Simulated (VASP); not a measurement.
# Co (Im-3m) in VASP: single point with PBEsol

Aim: the single point of Co with PBEsol.

All numbers are computed with VASP 6.6.1; they aren't measurements. Logs are shortened: lines on timing, memory, paths and dates and some standing lists are left out, and cuts for length are marked.

## 1. The cell of the first run

Symmetry: Im-3m, No. 229, cubic system. Conventional cell: a = 2.726 Å, b = 2.726 Å, c = 2.726 Å, α = 90.00°, β = 90.00°, γ = 90.00°. Within 3.1 Å of Co (site symmetry m-3m) lie 14 Co at 2.36 to 2.73 Å.

## 2. Single point, PBEsol

File INCAR:

```
SYSTEM = Co
ALGO = Normal ; EDIFF = 1E-6
ENCUT = 520 ; GGA = PS
ISIF = 2 ; ISMEAR = -1
LASPH = .True. ; LCHARG = .True.
LELF = .True. ; LREAL = .False.
LVHAR = .True. ; LWAVE = .False.
NBANDS = 10 ; NELM = 80
PREC = Accurate ; SIGMA = 0.13605693000000002
```

File KPOINTS:

```
k-points
0
Gamma
  17 17 17
  0 0 0
```

File POSCAR:

```
Co
1.0
   -1.3629301731      1.3629301731      1.3629301731
    1.3629301731     -1.3629301731      1.3629301731
    1.3629301731      1.3629301731     -1.3629301731
Co
1
Direct
    0.0000000000      0.0000000000      0.0000000000
```

Potentials or basis: VASP PAW PBE potentials, release 64 (Co).

On the command line:

```sh
$ cat potpaw_PBE.64/Co/POTCAR > POTCAR
$ mpirun -np 1 vasp_std > vasp.out
```

OUTCAR:

```text
SYSTEM = Co
   EDIFF = 1E-6
   ENCUT = 520
   GGA = PS
   ISIF = 2
   ISMEAR = -1
   LASPH = .True.
   LREAL = .False.
   NELM = 80
   PREC = Accurate

 ion  position               nearest neighbor table
   1  0.000  0.000  0.000-

  LATTYP: Found a body centered cubic cell.
 ALAT       =     2.7258603462

  Lattice vectors:

 A1 = (  -1.3629301731,   1.3629301731,   1.3629301731)
 A2 = (   1.3629301731,  -1.3629301731,   1.3629301731)
 A3 = (   1.3629301731,   1.3629301731,  -1.3629301731)

Analysis of symmetry for initial positions (statically):
=====================================================================
 Subroutine PRICEL returns:
 Original cell was already a primitive cell.

 Routine SETGRP: Setting up the symmetry group for a
 body centered cubic supercell.

 Subroutine GETGRP returns: Found 48 space group operations
 (whereof 48 operations were pure point group operations)
 out of a pool of 48 trial point group operations.

The static configuration has the point symmetry O_h .

Analysis of symmetry for dynamics (positions and initial velocities):
=====================================================================
 Subroutine PRICEL returns:
 Original cell was already a primitive cell.

 Routine SETGRP: Setting up the symmetry group for a
 body centered cubic supercell.

 Subroutine GETGRP returns: Found 48 space group operations
 (whereof 48 operations were pure point group operations)
 out of a pool of 48 trial point group operations.

The dynamic configuration has the point symmetry O_h .

 Subroutine INISYM returns: Found 48 space group operations
 (whereof 48 operations are pure point group operations),
 and found     1 'primitive' translations

----------------------------------------------------------------------------------------

                                     Primitive cell

  volume of cell :      10.1270

  direct lattice vectors                    reciprocal lattice vectors
    -1.362930173  1.362930173  1.362930173     0.000000000  0.366856652  0.366856652
     1.362930173 -1.362930173  1.362930173     0.366856652  0.000000000  0.366856652
     1.362930173  1.362930173 -1.362930173     0.366856652  0.366856652  0.000000000

  length of vectors
     2.360664307  2.360664307  2.360664307     0.518813652  0.518813652  0.518813652

  position of ions in fractional coordinates (direct lattice)
     0.000000000  0.000000000  0.000000000

  ion indices of the primitive-cell ions
   primitive index   ion index
                 1           1

----------------------------------------------------------------------------------------

 KPOINTS: k-points

Automatic generation of k-mesh.
 Grid dimensions read from file:
 generate k-points for:   17   17   17

 Generating k-lattice:

  Cartesian coordinates                     Fractional coordinates (reciprocal lattice)
     0.000000000  0.021579803  0.021579803     0.058823529  0.000000000  0.000000000
     0.021579803  0.000000000  0.021579803     0.000000000  0.058823529  0.000000000
     0.021579803  0.021579803  0.000000000     0.000000000  0.000000000  0.058823529

  Length of vectors
     0.030518450  0.030518450  0.030518450

  Shift w.r.t. Gamma in fractional coordinates (k-lattice)
     0.000000000  0.000000000  0.000000000

 Subroutine IBZKPT returns following result:
 ===========================================

 Found    165 irreducible k-points:

 Following reciprocal coordinates:
            Coordinates               Weight
  0.000000  0.000000  0.000000      1.000000
  0.058824  0.000000  0.000000     12.000000
  0.117647  0.000000  0.000000     12.000000
  0.176471  0.000000  0.000000     12.000000
  0.235294  0.000000  0.000000     12.000000
  0.294118  0.000000  0.000000     12.000000
[... 16 lines left out ...]
  0.411765  0.117647  0.000000     48.000000
  0.176471  0.176471  0.000000     24.000000
 [... further k-points ...]
   k-points           NKPTS =    165   k-points in BZ     NKDIM =    165   number of bands    NBANDS=     10
   number of dos      NEDOS =    301   number of ions     NIONS =      1
   total plane-waves  NPLWV =   5832
   dimension x,y,z NGX =    18 NGY =   18 NGZ =   18
   dimension x,y,z NGXF=    36 NGYF=   36 NGZF=   36
   ions per type =               1
   NGX,Y,Z   is equivalent  to a cutoff of  12.68, 12.68, 12.68 a.u.
   NGXF,Y,Z  is equivalent  to a cutoff of  25.35, 25.35, 25.35 a.u.
 SYSTEM =  Co
   PREC   = accura    normal or accurate (medium, high low for compatibility)
   ISTART =      0    job   : 0-new  1-cont  2-samecut
   ICHARG =      2    charge: 1-file 2-atom 10-const
   ISPIN  =      1    spin polarized calculation?
   LNONCOLLINEAR =      F non collinear calculations
   LSORBIT =      F    spin-orbit coupling
   LASPH  =      T    aspherical Exc in radial PAW
   ENCUT  =  520.0 eV  38.22 Ry    6.18 a.u.   4.39  4.39  4.39*2*pi/ulx,y,z
   NELM   =     80;   NELMIN=  2; NELMDL= -5     # of ELM steps
   EDIFF  = 0.1E-05   stopping-criterion for ELM
   LREAL  =      F    real-space projection
   EDIFFG = 0.1E-04   stopping-criterion for IOM
   NSW    =      0    number of steps for IOM
   IBRION =     -1    ionic relax: 0-MD 1-quasi-New 2-CG
   NFREE  =      0    steps in history (QN), initial steepest desc. (CG)
   ISIF   =      2    stress and relaxation
   ISYM   =      2    0-nonsym 1-usesym 2-fastsym
   POTIM  = 0.5000    time-step for ionic-motion
   TEBEG  =    0.0;   TEEND  =   0.0 temperature during run
   PSTRESS=    0.0 pullay stress
   NELECT =       9.0000    total number of electrons
   NUPDOWN=      -1.0000    fix difference up-down
   EMIN   =  10.00;   EMAX   =-10.00  energy-range for DOS
   EFERMI =   0.00;   METHOD = LEGACY
   ISMEAR =    -1;   SIGMA  =   0.14  broadening in eV -4-tet -1-fermi 0-gaus
   EFERMI_NEDOS =   21; number of points for ismear=-14 and -15
   IALGO  =     38    algorithm
   IMIX   =      4    mixing-type and parameters
     AMIX     =   0.40;   BMIX     =  1.00
     AMIX_MAG =   1.60;   BMIX_MAG =  1.00
  volume/ion in A,a.u.               =      10.13        68.34
  Fermi-wavevector in a.u.,A,eV,Ry     =   1.573966  2.974365 33.706659  2.477370
  Thomas-Fermi vector in A             =   2.675171
   LORBIT       =      0    0 simple, 1 ext, 2 COOP (PROOUT), +10 PAW based schemes
   GGA     = PS    functional components
   LHFCALC =     F    Hartree Fock is set to
   AEXX    =    0.0000 exact exchange contribution
   IVDW    =     0    specifies the selected vdW correction
   LEPSILON=     F    determine dielectric tensor
   LRPA    =     F    only Hartree local field effects (RPA)
 non-spin polarized calculation
  energy-cutoff  :      520.00
  volume of cell :       10.13
 maximum number of plane-waves:       281
 NGX is ok and might be reduce to    18
   NGX =  9   NGY =  9   NGZ =  9

 number of electron       8.9999997 magnetization

 Free energy of the ion-electron system (eV)
  ---------------------------------------------------
  ext. energy  EPLUGINS =         0.00000000
  ---------------------------------------------------
  free energy    TOTEN  =        -7.42928873 eV

  energy without entropy =       -7.24701301  energy(sigma->0) =       -7.33815087

 E-fermi :  10.9814     XC(G=0): -14.0042

 val. band max:       10.9763827957   @ k =  -0.1765   0.1765   0.1176
 cond. band min:      10.9859288490   @ k =   0.2353   0.2353   0.0000
 fundamental gap:      0.0095460532
 Fermi energy:        10.9813924567

 k-point     1 :       0.0000    0.0000    0.0000
  band No.  band energies     occupation
      1       1.7261      2.00000
      2       9.0128      2.00000
      3       9.0128      2.00000
      4       9.0128      2.00000
      5      10.6690      1.81712
      6      10.6690      1.81712
      7      37.4034      0.00000
      8      37.4034      0.00000
      9      37.4034      0.00000
     10      43.3740      0.00000

 k-point     2 :       0.0588    0.0000    0.0000
  band No.  band energies     occupation
      1       1.8801      2.00000
      2       8.9691      2.00000
      3       9.0081      2.00000
      4       9.0957      2.00000
      5      10.6234      1.86567
      6      10.6724      1.81292
      7      36.4787      0.00000
      8      37.2122      0.00000
      9      37.3259      0.00000
     10      42.6580      0.00000

 k-point     3 :       0.1176    0.0000    0.0000
  band No.  band energies     occupation
      1       2.3329      2.00000
      2       8.8450      2.00000
      3       8.9816      2.00000
      4       9.3374      1.99999
      5      10.5167      1.93639
      6      10.6836      1.79848
      7      34.2959      0.00000
      8      36.4958      0.00000
      9      37.1318      0.00000
     10      41.5383      0.00000

 k-point     4 :       0.1765    0.0000    0.0000
  band No.  band energies     occupation
      1       3.0517      2.00000
      2       8.6607      2.00000
      3       8.9117      2.00000
      4       9.7175      1.99982
      5      10.4224      1.96767
      6      10.7048      1.76844
      7      31.5558      0.00000
      8      35.2755      0.00000
      9      36.8935      0.00000
     10      39.3846      0.00000

 k-point     5 :       0.2353    0.0000    0.0000
  band No.  band energies     occupation
      1       3.9636      2.00000
      2       8.4442      2.00000
      3       8.8271      2.00000
      4      10.2003      1.99360
      5      10.4022      1.97206
      6      10.7373      1.71487
      7      28.6340      0.00000
      8      33.8996      0.00000
      9      36.6662      0.00000
     10      37.4058      0.00000

 k-point     6 :       0.2941    0.0000    0.0000
  band No.  band energies     occupation
      1       4.9126      2.00000
      2       8.2262      2.00000
      3       8.8825      2.00000
      4      10.4563      1.95870
      5      10.7331      1.72236
      6      10.7792      1.63097
      7      25.7433      0.00000
      8      32.6291      0.00000
      9      35.6651      0.00000
     10      36.4774      0.00000

 k-point     7 :       0.3529    0.0000    0.0000
  band No.  band energies     occupation
      1       5.6281      2.00000
      2       8.0351      2.00000
      3       9.3390      1.99999
      4      10.5482      1.92043
      5      10.8244      1.52041
      6      11.2464      0.24959
      7      23.0429      0.00000
      8      31.5955      0.00000
      9      34.2398      0.00000
     10      36.3362      0.00000

 k-point     8 :       0.4118    0.0000    0.0000
  band No.  band energies     occupation
      1       5.9536      2.00000
      2       7.8942      2.00000
      3      10.2178      1.99272
      4      10.6664      1.82026
      5      10.8634      1.40845
      6      11.6584      0.01371
      7      20.7395      0.00000
      8      30.8709      0.00000
      9      33.2173      0.00000
     10      36.2436      0.00000

 k-point     9 :       0.4706    0.0000    0.0000
  band No.  band energies     occupation
      1       6.0407      2.00000
      2       7.8197      2.00000
      3      10.6154      1.87283
      4      10.8861      1.33670
      5      11.1691      0.40223
      6      11.8897      0.00252
      7      19.2559      0.00000
      8      30.4981      0.00000
      9      32.6798      0.00000
     10      36.1979      0.00000
[... 118 lines left out ...]
 k-point    19 :       0.1765    0.1176    0.0000
  band No.  band energies     occupation
      1       4.3527      2.00000
      2       8.4540      2.00000
      3       8.5803      2.00000
      4      10.2945      1.98725
      5      10.5318      1.92916
      6      10.8467      1.45824
      7      28.8107      0.00000
      8      30.9487      0.00000
      9      35.5768      0.00000
     10      38.0565      0.00000

 k-point    20 :       0.2353    0.1176   -0.0000
  band No.  band energies     occupation
      1       5.2792      2.00000
      2       8.2342      2.00000
      3       8.5557      2.00000
      4      10.3462      1.98140
      5      10.8602      1.41805
      6      11.2097      0.31475
      7      25.9951      0.00000
      8      29.8013      0.00000
      9      34.1316      0.00000
     10      37.9886      0.00000

 k-point    21 :       0.2941    0.1176   -0.0000
  band No.  band energies     occupation
      1       5.9775      2.00000
      2       8.0529      2.00000
      3       8.8030      2.00000
      4      10.4541      1.95937
      5      10.9394      1.15311
      6      11.9093      0.00218
      7      23.2852      0.00000
      8      28.9094      0.00000
      9      32.9701      0.00000
     10      37.8941      0.00000

 k-point    22 :       0.3529    0.1176    0.0000
  band No.  band energies     occupation
      1       6.2768      2.00000
      2       7.9275      2.00000
      3       9.3074      1.99999
      4      10.5549      1.91661
      5      11.0508      0.75041
      6      12.7052      0.00001
      7      20.9211      0.00000
      8      28.2776      0.00000
      9      32.1473      0.00000
     10      37.8211      0.00000

 k-point    23 :       0.4118    0.1176    0.0000
  band No.  band energies     occupation
      1       6.3442      2.00000
      2       7.8631      2.00000
      3       9.6774      1.99986
      4      10.5924      1.89157
      5      11.1811      0.37452
      6      13.4315      0.00000
      7      19.3310      0.00000
      8      27.9462      0.00000
      9      31.7189      0.00000
     10      37.7829      0.00000

 k-point    24 :       0.1765    0.1765    0.0000
  band No.  band energies     occupation
      1       5.2354      2.00000
      2       8.2978      2.00000
      3       8.4058      2.00000
      4      10.2918      1.98749
      5      10.8628      1.41007
      6      11.2471      0.24849
      7      27.3396      0.00000
      8      28.3783      0.00000
      9      34.2128      0.00000
     10      38.3644      0.00000

 [... further k-points ...]
[... 5 lines left out ...]
  --------------------------------------------------------------------------------------
  -------------------------------------------------------------------------------------
  Total       -0.0029567     -0.0029567     -0.0029567     -0.0000000      0.0000000     -0.0000000
  in kB       -0.4677773     -0.4677773     -0.4677773     -0.0000000      0.0000000     -0.0000000
  external PRESSURE =      -0.4677773 kB  Pullay stress =       0.0000000 kB

 VOLUME and BASIS-vectors are now :
 -----------------------------------------------------------------------------
  energy-cutoff  :      520.00
  volume of cell :       10.13
      direct lattice vectors                 reciprocal lattice vectors
    -1.362930173  1.362930173  1.362930173     0.000000000  0.366856652  0.366856652
     1.362930173 -1.362930173  1.362930173     0.366856652  0.000000000  0.366856652
     1.362930173  1.362930173 -1.362930173     0.366856652  0.366856652  0.000000000

 POSITION                                       TOTAL-FORCE (eV/Angst)
 -----------------------------------------------------------------------------------
      0.00000      0.00000      0.00000         0.000000      0.000000      0.000000
 -----------------------------------------------------------------------------------
    total drift:                                0.000000     -0.000000      0.000000

  FREE ENERGIE OF THE ION-ELECTRON SYSTEM (eV)
  ---------------------------------------------------
  free  energy   TOTEN  =        -7.4292887310 eV

  energy  without entropy=       -7.2470130052  energy(sigma->0) =       -7.33815087
```

Run time: 29 s. Hardware: 1 thread of AMD EPYC 7R13, shared host; peak memory 0.1 GiB.

What came out:

```yaml
Free_energy: -7.4293 eV
Pressure: 0.0 GPa
```

Levels at points of the mesh, in eV from the Fermi level:
```csv
k point,band 2,band 3,band 4,band 5,band 6,band 7,band 8,band 9
"(0.00, 0.00, 0.00)",-1.97,-1.97,-1.97,-0.31,-0.31,26.42,26.42,26.42
```

Caveat: the PAW data sets were made with another functional, which shifts forces and pressure a little; the run has no spin polarisation.
